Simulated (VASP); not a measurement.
# NbAs (P6_3/mmc) in VASP: single point with PBE

Aim: the single point of NbAs with PBE.

Everything below comes from runs of VASP 6.6.1. Logs are shortened: lines on timing, memory, paths and dates and some standing lists are left out, and cuts for length are marked.

## (1) The cell of the first run

The structure is hexagonal, space group P6_3/mmc (No. 194). Conventional cell: a = 3.249 Å, b = 3.249 Å, c = 6.588 Å, α = 90.00°, β = 90.00°, γ = 120.00°. Within 3.3 Å of Nb (site symmetry -3m) lie 6 As at 2.50 Å and 8 Nb at 3.25 to 3.29 Å. Within 3.3 Å of As (site symmetry -6m2) lie 6 Nb at 2.50 Å and 6 As at 3.25 Å.

## (2) Single point, PBE

Input file INCAR:

```
PREC = Accurate
ENCUT = 500
EDIFF = 1E-6
ISMEAR = 0
SIGMA = 0.1
LREAL = False
LASPH = True
NELM = 120
ALGO = Normal
ISIF = 2
LWAVE = False
LCHARG = False
GGA = PE
NBANDS = 26
GGA_COMPAT = False
```

Input file KPOINTS:

```
regular mesh
0
Gamma
  6 6 4
```

Input file POSCAR:

```
NbAs
1.0
    3.2493201615      0.0000000000      0.0000000000
   -1.6246600807      2.8139938049      0.0000000000
    0.0000000000      0.0000000000      6.5884674015
Nb As
2 2
Direct
    0.0000000000      0.0000000000      0.0000000000
    0.0000000000      0.0000000000      0.5000000000
    0.3333333333      0.6666666667      0.2500000000
    0.6666666667      0.3333333333      0.7500000000
```

Potentials or basis: VASP PAW PBE potentials, release 64 (Nb_sv, As).

Command:

```bash
$ cat potpaw_PBE.64/Nb_sv/POTCAR potpaw_PBE.64/As/POTCAR > POTCAR
$ mpirun -np 1 vasp_std > vasp.out
```

OUTCAR:

```text
PREC = Accurate
   ENCUT = 500
   EDIFF = 1E-6
   ISMEAR = 0
   LREAL = False
   LASPH = True
   NELM = 120
   ISIF = 2
   GGA = PE

 ion  position               nearest neighbor table
   1  0.000  0.000  0.000-   3 2.50   4 2.50   3 2.50   4 2.50   4 2.50   3 2.50
   2  0.000  0.000  0.500-   3 2.50   4 2.50   3 2.50   4 2.50   4 2.50   3 2.50
   3  0.333  0.667  0.250-   1 2.50   2 2.50   1 2.50   2 2.50   1 2.50   2 2.50
   4  0.667  0.333  0.750-   1 2.50   2 2.50   1 2.50   2 2.50   1 2.50   2 2.50

  LATTYP: Found a hexagonal cell.
 ALAT       =     3.2493201615
 C/A-ratio  =     2.0276448839

  Lattice vectors:

 A1 = (   3.2493201615,   0.0000000000,   0.0000000000)
 A2 = (  -1.6246600807,   2.8139938049,   0.0000000000)
 A3 = (   0.0000000000,   0.0000000000,   6.5884674015)

Analysis of symmetry for initial positions (statically):
=====================================================================
 Subroutine PRICEL returns:
 Original cell was already a primitive cell.

 Routine SETGRP: Setting up the symmetry group for a
 hexagonal supercell.

 Subroutine GETGRP returns: Found 24 space group operations
 (whereof 12 operations were pure point group operations)
 out of a pool of 24 trial point group operations.

The static configuration has the point symmetry D_3d.
 The point group associated with its full space group is D_6h.

Analysis of symmetry for dynamics (positions and initial velocities):
=====================================================================
 Subroutine PRICEL returns:
 Original cell was already a primitive cell.

 Routine SETGRP: Setting up the symmetry group for a
 hexagonal supercell.

 Subroutine GETGRP returns: Found 24 space group operations
 (whereof 12 operations were pure point group operations)
 out of a pool of 24 trial point group operations.

The dynamic configuration has the point symmetry D_3d.
 The point group associated with its full space group is D_6h.

 Subroutine INISYM returns: Found 24 space group operations
 (whereof 12 operations are pure point group operations),
 and found     1 'primitive' translations

----------------------------------------------------------------------------------------

                                     Primitive cell

  volume of cell :      60.2421

  direct lattice vectors                    reciprocal lattice vectors
     3.249320162  0.000000000  0.000000000     0.307756685  0.177683405  0.000000000
    -1.624660081  2.813993805  0.000000000     0.000000000  0.355366809  0.000000000
     0.000000000  0.000000000  6.588467401     0.000000000  0.000000000  0.151780367

  length of vectors
     3.249320162  3.249320161  6.588467401     0.355366809  0.355366809  0.151780367

  position of ions in fractional coordinates (direct lattice)
     0.000000000  0.000000000  0.000000000
     0.000000000  0.000000000  0.500000000
     0.333333333  0.666666667  0.250000000
     0.666666667  0.333333333  0.750000000

  ion indices of the primitive-cell ions
   primitive index   ion index
                 1           1
                 2           2
                 3           3
                 4           4

----------------------------------------------------------------------------------------

 KPOINTS: regular mesh

Automatic generation of k-mesh.
 Grid dimensions read from file:
 generate k-points for:    6    6    4

 Generating k-lattice:

  Cartesian coordinates                     Fractional coordinates (reciprocal lattice)
     0.051292781  0.029613901  0.000000000     0.166666667  0.000000000  0.000000000
     0.000000000  0.059227802  0.000000000     0.000000000  0.166666667  0.000000000
     0.000000000  0.000000000  0.037945092     0.000000000  0.000000000  0.250000000

  Length of vectors
     0.059227802  0.059227802  0.037945092

  Shift w.r.t. Gamma in fractional coordinates (k-lattice)
     0.000000000  0.000000000  0.000000000

 Subroutine IBZKPT returns following result:
 ===========================================

 Found     21 irreducible k-points:

 Following reciprocal coordinates:
            Coordinates               Weight
  0.000000  0.000000  0.000000      1.000000
  0.166667  0.000000  0.000000      6.000000
  0.333333  0.000000  0.000000      6.000000
  0.500000 -0.000000  0.000000      3.000000
  0.166667  0.166667  0.000000      6.000000
  0.333333  0.166667  0.000000     12.000000
[... 13 lines left out ...]
  0.333333  0.166667  0.500000     12.000000
  0.333333  0.333333  0.500000      2.000000
   k-points           NKPTS =     21   k-points in BZ     NKDIM =     21   number of bands    NBANDS=     26
   number of dos      NEDOS =    301   number of ions     NIONS =      4
   total plane-waves  NPLWV =  27648
   dimension x,y,z NGX =    24 NGY =   24 NGZ =   48
   dimension x,y,z NGXF=    48 NGYF=   48 NGZF=   96
   ions per type =               2   2
   NGX,Y,Z   is equivalent  to a cutoff of  12.28, 12.28, 12.11 a.u.
   NGXF,Y,Z  is equivalent  to a cutoff of  24.56, 24.56, 24.22 a.u.
 SYSTEM =  unknown system
   PREC   = accura    normal or accurate (medium, high low for compatibility)
   ISTART =      0    job   : 0-new  1-cont  2-samecut
   ICHARG =      2    charge: 1-file 2-atom 10-const
   ISPIN  =      1    spin polarized calculation?
   LNONCOLLINEAR =      F non collinear calculations
   LSORBIT =      F    spin-orbit coupling
   LASPH  =      T    aspherical Exc in radial PAW
   ENCUT  =  500.0 eV  36.75 Ry    6.06 a.u.   5.92  5.92 12.01*2*pi/ulx,y,z
   NELM   =    120;   NELMIN=  2; NELMDL= -5     # of ELM steps
   EDIFF  = 0.1E-05   stopping-criterion for ELM
   LREAL  =      F    real-space projection
   EDIFFG = 0.1E-04   stopping-criterion for IOM
   NSW    =      0    number of steps for IOM
   IBRION =     -1    ionic relax: 0-MD 1-quasi-New 2-CG
   NFREE  =      0    steps in history (QN), initial steepest desc. (CG)
   ISIF   =      2    stress and relaxation
   ISYM   =      2    0-nonsym 1-usesym 2-fastsym
   POTIM  = 0.5000    time-step for ionic-motion
   TEBEG  =    0.0;   TEEND  =   0.0 temperature during run
   PSTRESS=    0.0 pullay stress
   NELECT =      36.0000    total number of electrons
   NUPDOWN=      -1.0000    fix difference up-down
   EMIN   =  10.00;   EMAX   =-10.00  energy-range for DOS
   EFERMI =   0.00;   METHOD = LEGACY
   ISMEAR =     0;   SIGMA  =   0.10  broadening in eV -4-tet -1-fermi 0-gaus
   EFERMI_NEDOS =   21; number of points for ismear=-14 and -15
   IALGO  =     38    algorithm
   IMIX   =      4    mixing-type and parameters
     AMIX     =   0.40;   BMIX     =  1.00
     AMIX_MAG =   1.60;   BMIX_MAG =  1.00
  volume/ion in A,a.u.               =      15.06       101.63
  Fermi-wavevector in a.u.,A,eV,Ry     =   1.378930  2.605800 25.870781  1.901449
  Thomas-Fermi vector in A             =   2.503947
   LORBIT       =      0    0 simple, 1 ext, 2 COOP (PROOUT), +10 PAW based schemes
   GGA     = PE    functional components
   LHFCALC =     F    Hartree Fock is set to
   AEXX    =    0.0000 exact exchange contribution
   IVDW    =     0    specifies the selected vdW correction
   LEPSILON=     F    determine dielectric tensor
   LRPA    =     F    only Hartree local field effects (RPA)
 non-spin polarized calculation
 Gauss-broadening in eV      SIGMA  =   0.10
  energy-cutoff  :      500.00
  volume of cell :       60.24
 maximum number of plane-waves:      1540
 NGX is ok and might be reduce to    24

 number of electron      36.0000002 magnetization

 Free energy of the ion-electron system (eV)
  ---------------------------------------------------
  ext. energy  EPLUGINS =         0.00000000
  ---------------------------------------------------
  free energy    TOTEN  =       -31.15776532 eV

  energy without entropy =      -31.14380624  energy(sigma->0) =      -31.15078578

 E-fermi :  11.5427     XC(G=0): -12.5710

 val. band max:       11.5098272648   @ k =   0.1667   0.0000   0.0000
 cond. band min:      11.5536611629   @ k =   0.1667   0.1667   0.2500
 fundamental gap:      0.0438338981
 Fermi energy:        11.5427125701

 k-point     1 :       0.0000    0.0000    0.0000
  band No.  band energies     occupation
      1     -43.1892      2.00000
      2     -43.1634      2.00000
      3     -19.7153      2.00000
      4     -19.3174      2.00000
      5     -19.1333      2.00000
      6     -19.1333      2.00000
[... 18 lines left out ...]
     25      17.3689      0.00000
     26      19.5229      0.00000

 k-point     2 :       0.1667    0.0000    0.0000
  band No.  band energies     occupation
      1     -43.1757      2.00000
      2     -43.1502      2.00000
      3     -19.6776      2.00000
      4     -19.2954      2.00000
      5     -19.2703      2.00000
      6     -19.2247      2.00000
[... 18 lines left out ...]
     25      17.1342      0.00000
     26      18.5239      0.00000

 k-point     3 :       0.3333    0.0000    0.0000
  band No.  band energies     occupation
      1     -43.1486      2.00000
      2     -43.1238      2.00000
      3     -19.6030      2.00000
      4     -19.5324      2.00000
      5     -19.4673      2.00000
      6     -19.2502      2.00000
[... 18 lines left out ...]
     25      17.2313      0.00000
     26      18.8876      0.00000

 k-point     4 :       0.5000   -0.0000    0.0000
  band No.  band energies     occupation
      1     -43.1350      2.00000
      2     -43.1105      2.00000
      3     -19.6642      2.00000
      4     -19.5848      2.00000
      5     -19.5599      2.00000
      6     -19.2543      2.00000
[... 18 lines left out ...]
     25      17.3737      0.00000
     26      18.2879      0.00000
[... 409 lines left out ...]
      1     -43.1430      2.00000
      2     -43.1430      2.00000
      3     -19.4515      2.00000
      4     -19.4515      2.00000
      5     -19.4067      2.00000
      6     -19.4067      2.00000
[... 18 lines left out ...]
     25      17.3141      0.00000
     26      17.3141      0.00000

 k-point    20 :       0.3333    0.1667    0.5000
  band No.  band energies     occupation
      1     -43.1228      2.00000
      2     -43.1228      2.00000
      3     -19.5595      2.00000
      4     -19.5595      2.00000
      5     -19.3974      2.00000
      6     -19.3974      2.00000
[... 18 lines left out ...]
     25      17.7050      0.00000
     26      17.7050      0.00000

 k-point    21 :       0.3333    0.3333    0.5000
  band No.  band energies     occupation
      1     -43.1161      2.00000
      2     -43.1161      2.00000
      3     -19.4704      2.00000
      4     -19.4704      2.00000
      5     -19.4665      2.00000
      6     -19.4665      2.00000
[... 18 lines left out ...]
     25      19.0642      0.00000
     26      19.0644      0.00000

------------------------ aborting loop because EDIFF is reached ----------------------------------------

  FORCE on cell =-STRESS in cart. coord.  units (eV):
  Direction    XX          YY          ZZ          XY          YZ          ZX
  --------------------------------------------------------------------------------------
  -------------------------------------------------------------------------------------
  Total       12.5751423     12.5751423     18.4091628      0.0000000      0.0000000     -0.0000000
  in kB      334.4440284    334.4440284    489.6035711      0.0000000      0.0000000     -0.0000000
  external PRESSURE =     386.1638759 kB  Pullay stress =       0.0000000 kB

 VOLUME and BASIS-vectors are now :
 -----------------------------------------------------------------------------
  energy-cutoff  :      500.00
  volume of cell :       60.24
      direct lattice vectors                 reciprocal lattice vectors
     3.249320162  0.000000000  0.000000000     0.307756685  0.177683405  0.000000000
    -1.624660081  2.813993805  0.000000000     0.000000000  0.355366809  0.000000000
     0.000000000  0.000000000  6.588467401     0.000000000  0.000000000  0.151780367

 POSITION                                       TOTAL-FORCE (eV/Angst)
 -----------------------------------------------------------------------------------
      0.00000      0.00000      0.00000         0.000000      0.000000     -0.000000
      0.00000      0.00000      3.29423         0.000000      0.000000     -0.000000
     -0.00000      1.87600      1.64712        -0.000000      0.000000      0.000000
      1.62466      0.93800      4.94135         0.000000     -0.000000     -0.000000
 -----------------------------------------------------------------------------------
    total drift:                               -0.000000      0.000000      0.000000

  FREE ENERGIE OF THE ION-ELECTRON SYSTEM (eV)
  ---------------------------------------------------
  free  energy   TOTEN  =       -31.1577653232 eV

  energy  without entropy=      -31.1438062351  energy(sigma->0) =      -31.15078578
```

Run time: 26 s. Hardware: 1 thread of Intel Xeon Platinum 8259CL at 2.50GHz (Skylake/Cascade Lake), shared host; peak memory 0.18 GiB.

What came out:

* Free energy: -31.1578 eV
* Pressure: 38.6 GPa
* Band gap on the k mesh: zero (bands 18 and 19 overlap by 0.43 eV)

Levels at points of the mesh, in eV from the Fermi level:
```tsv
k point	band 14	band 15	band 16	band 17	band 18	band 19	band 20	band 21	band 22	band 23
(0.00, 0.00, 0.00)	-2.90	-0.69	-0.54	-0.54	-0.09	-0.09	1.79	1.79	2.05	2.05
(0.50, 0.00, 0.00)	-3.59	-2.98	-2.44	-1.59	-0.09	0.96	2.90	3.15	3.23	3.95
(0.00, 0.00, 0.50)	-2.04	-2.04	-2.04	0.33	0.33	0.53	0.53	0.53	0.53	5.17
(0.50, 0.00, 0.50)	-3.96	-2.54	-2.54	-1.67	-1.67	3.01	3.01	3.02	3.02	4.59
```

Caveat: the k points lie up to 0.37 Å⁻¹ apart.

The gap in the log of VASP goes by the Fermi energy; the results here count the filled bands.